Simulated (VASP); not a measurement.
# LuH2 (Fm-3m) in VASP: a series of runs

LuH2 is run at these levels: PBEsol; tasks: single point, relaxation of cell and atoms.

All numbers are computed with VASP 6.6.1; they aren't measurements. Logs are shortened: lines on timing, memory, paths and dates and some standing lists are left out, and cuts for length are marked.

## 1. The cell of the first run

Symmetry: Fm-3m, No. 225, cubic system. Conventional cell: a = 4.959 Å, b = 4.959 Å, c = 4.959 Å, α = 90.00°, β = 90.00°, γ = 90.00°. Within 2.8 Å of Lu (site symmetry m-3m) lie 8 H at 2.15 Å. H (site symmetry -43m) has 4 Lu at 2.15 Å and 6 H at 2.48 Å within 2.8 Å.

## 2. Single point, PBEsol

INCAR reads:

```
SYSTEM = LuH2
PREC = Accurate
ENCUT = 520
EDIFF = 1E-7
ISMEAR = 0
SIGMA = 0.3
LREAL = .FALSE.
LASPH = .TRUE.
NELM = 100
ALGO = Normal
ISIF = 2
LWAVE = .FALSE.
LCHARG = .FALSE.
GGA = PS
NBANDS = 20
```

KPOINTS reads:

```
Automatic mesh
0
G
  14 14 14
  0 0 0
```

POSCAR reads:

```
LuH2
1.0
    0.0000000000      2.4793442791      2.4793442791
    2.4793442791      0.0000000000      2.4793442791
    2.4793442791      2.4793442791      0.0000000000
Lu H
1 2
Direct
    0.0000000000      0.0000000000      0.0000000000
    0.2500000000      0.2500000000      0.2500000000
    0.7500000000      0.7500000000      0.7500000000
```

Potentials or basis: VASP PAW PBE potentials, release 64 (Lu, H).

Command:

```sh
$ cat potpaw_PBE.64/Lu/POTCAR potpaw_PBE.64/H/POTCAR > POTCAR
$ mpirun -np 1 vasp_std > vasp.out
```

OUTCAR:

```text
SYSTEM = LuH2
   PREC = Accurate
   ENCUT = 520
   EDIFF = 1E-7
   ISMEAR = 0
   LREAL = .FALSE.
   LASPH = .TRUE.
   NELM = 100
   ISIF = 2
   GGA = PS

 ion  position               nearest neighbor table
   1  0.000  0.000  0.000-   3 2.15   3 2.15   3 2.15   2 2.15   3 2.15   2 2.15   2 2.15   2 2.15

   2  0.250  0.250  0.250-   1 2.15   1 2.15   1 2.15   1 2.15
   3  0.750  0.750  0.750-   1 2.15   1 2.15   1 2.15   1 2.15

  LATTYP: Found a face centered cubic cell.
 ALAT       =     4.9586885582

  Lattice vectors:

 A1 = (   0.0000000000,   2.4793442791,   2.4793442791)
 A2 = (   2.4793442791,   0.0000000000,   2.4793442791)
 A3 = (   2.4793442791,   2.4793442791,   0.0000000000)

Analysis of symmetry for initial positions (statically):
=====================================================================
 Subroutine PRICEL returns:
 Original cell was already a primitive cell.

 Routine SETGRP: Setting up the symmetry group for a
 face centered cubic supercell.

 Subroutine GETGRP returns: Found 48 space group operations
 (whereof 48 operations were pure point group operations)
 out of a pool of 48 trial point group operations.

The static configuration has the point symmetry O_h .

Analysis of symmetry for dynamics (positions and initial velocities):
=====================================================================
 Subroutine PRICEL returns:
 Original cell was already a primitive cell.

 Routine SETGRP: Setting up the symmetry group for a
 face centered cubic supercell.

 Subroutine GETGRP returns: Found 48 space group operations
 (whereof 48 operations were pure point group operations)
 out of a pool of 48 trial point group operations.

The dynamic configuration has the point symmetry O_h .

 Subroutine INISYM returns: Found 48 space group operations
 (whereof 48 operations are pure point group operations),
 and found     1 'primitive' translations

----------------------------------------------------------------------------------------

                                     Primitive cell

  volume of cell :      30.4818

  direct lattice vectors                    reciprocal lattice vectors
     0.000000000  2.479344279  2.479344279    -0.201666224  0.201666224  0.201666224
     2.479344279  0.000000000  2.479344279     0.201666224 -0.201666224  0.201666224
     2.479344279  2.479344279  0.000000000     0.201666224  0.201666224 -0.201666224

  length of vectors
     3.506322305  3.506322305  3.506322305     0.349296147  0.349296147  0.349296147

  position of ions in fractional coordinates (direct lattice)
     0.000000000  0.000000000  0.000000000
     0.250000000  0.250000000  0.250000000
     0.750000000  0.750000000  0.750000000

  ion indices of the primitive-cell ions
   primitive index   ion index
                 1           1
                 2           2
                 3           3

----------------------------------------------------------------------------------------

 KPOINTS: Automatic mesh

Automatic generation of k-mesh.
 Grid dimensions read from file:
 generate k-points for:   14   14   14

 Generating k-lattice:

  Cartesian coordinates                     Fractional coordinates (reciprocal lattice)
    -0.014404730  0.014404730  0.014404730     0.071428571  0.000000000  0.000000000
     0.014404730 -0.014404730  0.014404730     0.000000000  0.071428571  0.000000000
     0.014404730  0.014404730 -0.014404730     0.000000000  0.000000000  0.071428571

  Length of vectors
     0.024949725  0.024949725  0.024949725

  Shift w.r.t. Gamma in fractional coordinates (k-lattice)
     0.000000000  0.000000000  0.000000000

 Subroutine IBZKPT returns following result:
 ===========================================

 Found    104 irreducible k-points:

 Following reciprocal coordinates:
            Coordinates               Weight
  0.000000  0.000000  0.000000      1.000000
  0.071429  0.000000  0.000000      8.000000
  0.142857  0.000000  0.000000      8.000000
  0.214286  0.000000  0.000000      8.000000
  0.285714  0.000000  0.000000      8.000000
  0.357143  0.000000  0.000000      8.000000
[... 16 lines left out ...]
  0.214286  0.142857  0.000000     24.000000
  0.285714  0.142857  0.000000     24.000000
 [... further k-points ...]
   k-points           NKPTS =    104   k-points in BZ     NKDIM =    104   number of bands    NBANDS=     20
   number of dos      NEDOS =    301   number of ions     NIONS =      3
   total plane-waves  NPLWV =  21952
   dimension x,y,z NGX =    28 NGY =   28 NGZ =   28
   dimension x,y,z NGXF=    56 NGYF=   56 NGZF=   56
   ions per type =               1   2
   NGX,Y,Z   is equivalent  to a cutoff of  13.28, 13.28, 13.28 a.u.
   NGXF,Y,Z  is equivalent  to a cutoff of  26.55, 26.55, 26.55 a.u.
 SYSTEM =  LuH2
   PREC   = accura    normal or accurate (medium, high low for compatibility)
   ISTART =      0    job   : 0-new  1-cont  2-samecut
   ICHARG =      2    charge: 1-file 2-atom 10-const
   ISPIN  =      1    spin polarized calculation?
   LNONCOLLINEAR =      F non collinear calculations
   LSORBIT =      F    spin-orbit coupling
   LASPH  =      T    aspherical Exc in radial PAW
   ENCUT  =  520.0 eV  38.22 Ry    6.18 a.u.   6.52  6.52  6.52*2*pi/ulx,y,z
   NELM   =    100;   NELMIN=  2; NELMDL= -5     # of ELM steps
   EDIFF  = 0.1E-06   stopping-criterion for ELM
   LREAL  =      F    real-space projection
   EDIFFG = 0.1E-05   stopping-criterion for IOM
   NSW    =      0    number of steps for IOM
   IBRION =     -1    ionic relax: 0-MD 1-quasi-New 2-CG
   NFREE  =      0    steps in history (QN), initial steepest desc. (CG)
   ISIF   =      2    stress and relaxation
   ISYM   =      2    0-nonsym 1-usesym 2-fastsym
   POTIM  = 0.5000    time-step for ionic-motion
   TEBEG  =    0.0;   TEEND  =   0.0 temperature during run
   PSTRESS=    0.0 pullay stress
   NELECT =      27.0000    total number of electrons
   NUPDOWN=      -1.0000    fix difference up-down
   EMIN   =  10.00;   EMAX   =-10.00  energy-range for DOS
   EFERMI =   0.00;   METHOD = LEGACY
   ISMEAR =     0;   SIGMA  =   0.30  broadening in eV -4-tet -1-fermi 0-gaus
   EFERMI_NEDOS =   21; number of points for ismear=-14 and -15
   IALGO  =     38    algorithm
   IMIX   =      4    mixing-type and parameters
     AMIX     =   0.40;   BMIX     =  1.00
     AMIX_MAG =   1.60;   BMIX_MAG =  1.00
  volume/ion in A,a.u.               =      10.16        68.57
  Fermi-wavevector in a.u.,A,eV,Ry     =   1.572229  2.971083 33.632314  2.471905
  Thomas-Fermi vector in A             =   2.673695
   LORBIT       =      0    0 simple, 1 ext, 2 COOP (PROOUT), +10 PAW based schemes
   GGA     = PS    functional components
   LHFCALC =     F    Hartree Fock is set to
   AEXX    =    0.0000 exact exchange contribution
   IVDW    =     0    specifies the selected vdW correction
   LEPSILON=     F    determine dielectric tensor
   LRPA    =     F    only Hartree local field effects (RPA)
 non-spin polarized calculation
 Gauss-broadening in eV      SIGMA  =   0.30
  energy-cutoff  :      520.00
  volume of cell :       30.48
 maximum number of plane-waves:       869
 NGX is ok and might be reduce to    28

 number of electron      26.9999997 magnetization

 Free energy of the ion-electron system (eV)
  ---------------------------------------------------
  ext. energy  EPLUGINS =         0.00000000
  ---------------------------------------------------
  free energy    TOTEN  =       -13.71299658 eV

  energy without entropy =      -13.68657904  energy(sigma->0) =      -13.69978781

 E-fermi :   2.6786     XC(G=0): -11.4108

 val. band max:        2.6141584458   @ k =  -0.3571   0.2143   0.0000
 cond. band min:       2.6928792202   @ k =   0.4286   0.2143   0.0000
 fundamental gap:      0.0787207744
 Fermi energy:         2.6785800902

 k-point     1 :       0.0000    0.0000    0.0000
  band No.  band energies     occupation
      1     -53.3118      2.00000
      2     -23.8095      2.00000
      3     -23.8095      2.00000
      4     -23.8095      2.00000
      5      -6.7675      2.00000
      6      -2.4444      2.00000
[... 12 lines left out ...]
     19      13.0556      0.00000
     20      15.3357      0.00000

 k-point     2 :       0.0714    0.0000    0.0000
  band No.  band energies     occupation
      1     -53.3105      2.00000
      2     -23.8367      2.00000
      3     -23.8127      2.00000
      4     -23.8127      2.00000
      5      -6.6410      2.00000
      6      -2.4465      2.00000
[... 12 lines left out ...]
     19      12.4425      0.00000
     20      15.6376      0.00000

 k-point     3 :       0.1429    0.0000    0.0000
  band No.  band energies     occupation
      1     -53.3067      2.00000
      2     -23.9122      2.00000
      3     -23.8218      2.00000
      4     -23.8218      2.00000
      5      -6.2792      2.00000
      6      -2.4526      2.00000
[... 12 lines left out ...]
     19      11.5338      0.00000
     20      16.3350      0.00000

 k-point     4 :       0.2143    0.0000    0.0000
  band No.  band energies     occupation
      1     -53.3013      2.00000
      2     -24.0189      2.00000
      3     -23.8350      2.00000
      4     -23.8350      2.00000
      5      -5.7356      2.00000
      6      -2.4607      2.00000
[... 12 lines left out ...]
     19      11.0292      0.00000
     20      14.8588      0.00000

 k-point     5 :       0.2857    0.0000    0.0000
  band No.  band energies     occupation
      1     -53.2953      2.00000
      2     -24.1343      2.00000
      3     -23.8496      2.00000
      4     -23.8496      2.00000
      5      -5.1065      2.00000
      6      -2.4655      2.00000
[... 12 lines left out ...]
     19      11.4783      0.00000
     20      12.9000      0.00000

 k-point     6 :       0.3571    0.0000    0.0000
  band No.  band energies     occupation
      1     -53.2898      2.00000
      2     -24.2356      2.00000
      3     -23.8627      2.00000
      4     -23.8627      2.00000
      5      -4.5359      2.00000
      6      -2.4565      2.00000
[... 12 lines left out ...]
     19      11.1411      0.00000
     20      12.7767      0.00000

 k-point     7 :       0.4286    0.0000    0.0000
  band No.  band energies     occupation
      1     -53.2861      2.00000
      2     -24.3043      2.00000
      3     -23.8717      2.00000
      4     -23.8717      2.00000
      5      -4.1691      2.00000
      6      -2.4339      2.00000
[... 12 lines left out ...]
     19       9.9446      0.00000
     20      14.0310      0.00000
[... 277 lines left out ...]
 k-point    20 :      -0.1429    0.0714    0.0000
  band No.  band energies     occupation
      1     -53.3040      2.00000
      2     -23.9554      2.00000
      3     -23.8454      2.00000
      4     -23.8219      2.00000
      5      -6.0091      2.00000
      6      -2.4574      2.00000
[... 12 lines left out ...]
     19      11.3474      0.00000
     20      15.7531      0.00000

 k-point    21 :      -0.0714    0.0714    0.0000
  band No.  band energies     occupation
      1     -53.3083      2.00000
      2     -23.8746      2.00000
      3     -23.8272      2.00000
      4     -23.8140      2.00000
      5      -6.4353      2.00000
      6      -2.4501      2.00000
[... 12 lines left out ...]
     19      11.9398      0.00000
     20      15.6162      0.00000

 k-point    22 :       0.1429    0.1429    0.0000
  band No.  band energies     occupation
      1     -53.3050      2.00000
      2     -23.9133      2.00000
      3     -23.8423      2.00000
      4     -23.8423      2.00000
      5      -6.1063      2.00000
      6      -2.4571      2.00000
[... 12 lines left out ...]
     19      12.0303      0.00000
     20      15.7859      0.00000

 k-point    23 :       0.2143    0.1429    0.0000
  band No.  band energies     occupation
      1     -53.3010      2.00000
      2     -23.9829      2.00000
      3     -23.8587      2.00000
      4     -23.8558      2.00000
      5      -5.6858      2.00000
      6      -2.4661      2.00000
[... 12 lines left out ...]
     19      11.8415      0.00000
     20      15.4144      0.00000

 k-point    24 :       0.2857    0.1429    0.0000
  band No.  band energies     occupation
      1     -53.2957      2.00000
      2     -24.0765      2.00000
      3     -23.8750      2.00000
      4     -23.8727      2.00000
      5      -5.1116      2.00000
      6      -2.4768      2.00000
[... 12 lines left out ...]
     19      11.6686      0.00000
     20      13.5873      0.00000

 [... further k-points ...]

------------------------ aborting loop because EDIFF is reached ----------------------------------------

  FORCE on cell =-STRESS in cart. coord.  units (eV):
  Direction    XX          YY          ZZ          XY          YZ          ZX
  --------------------------------------------------------------------------------------
  -------------------------------------------------------------------------------------
  Total        0.0500413      0.0500413      0.0500413     -0.0000000     -0.0000000      0.0000000
  in kB        2.6302590      2.6302590      2.6302590     -0.0000000     -0.0000000      0.0000000
  external PRESSURE =       2.6302590 kB  Pullay stress =       0.0000000 kB

 VOLUME and BASIS-vectors are now :
 -----------------------------------------------------------------------------
  energy-cutoff  :      520.00
  volume of cell :       30.48
      direct lattice vectors                 reciprocal lattice vectors
     0.000000000  2.479344279  2.479344279    -0.201666224  0.201666224  0.201666224
     2.479344279  0.000000000  2.479344279     0.201666224 -0.201666224  0.201666224
     2.479344279  2.479344279  0.000000000     0.201666224  0.201666224 -0.201666224

 POSITION                                       TOTAL-FORCE (eV/Angst)
 -----------------------------------------------------------------------------------
      0.00000      0.00000      0.00000         0.000000     -0.000000      0.000000
      1.23967      1.23967      1.23967        -0.000000     -0.000000     -0.000000
      3.71902      3.71902      3.71902         0.000000      0.000000      0.000000
 -----------------------------------------------------------------------------------
    total drift:                               -0.000000     -0.000000     -0.000000

  FREE ENERGIE OF THE ION-ELECTRON SYSTEM (eV)
  ---------------------------------------------------
  free  energy   TOTEN  =       -13.7129965815 eV

  energy  without entropy=      -13.6865790412  energy(sigma->0) =      -13.69978781
```

Run time: 68 s. Hardware: 1 thread of Intel Xeon Platinum 8259CL at 2.50GHz (Skylake/Cascade Lake), shared host; peak memory 0.22 GiB.

What came out:

| Property | Result |
| --- | --- |
| Free energy | -13.7130 eV |
| Pressure | 0.3 GPa |
| Band gap on the k mesh | zero (an odd number of electrons rules out a gap without spin polarisation) |

Levels at points of the mesh, in eV from the Fermi level:
```
           k point  band 11  band 12  band 13  band 14  band 15  band 16
(0.00, 0.00, 0.00)    -4.70    -4.70    -0.31     1.42     1.42     1.42
(0.50, 0.00, 0.00)    -4.71    -4.69    -3.76     1.49     1.49     5.07
(0.50, 0.50, 0.00)    -4.73    -4.73    -3.80    -2.42     6.23     6.32
```

Caveat: so wide a smearing shifts energies and pressures; the PAW data sets were made with another functional, which shifts forces and pressure a little; spin-orbit coupling is left out, which moves the levels of the heavy elements; an odd number of electrons without spin polarisation forces a metal; a magnetic or distorted state may lie lower.

(Part 1 of 2 ends here.)

The gap in the log of VASP goes by the Fermi energy; the results here count the filled bands.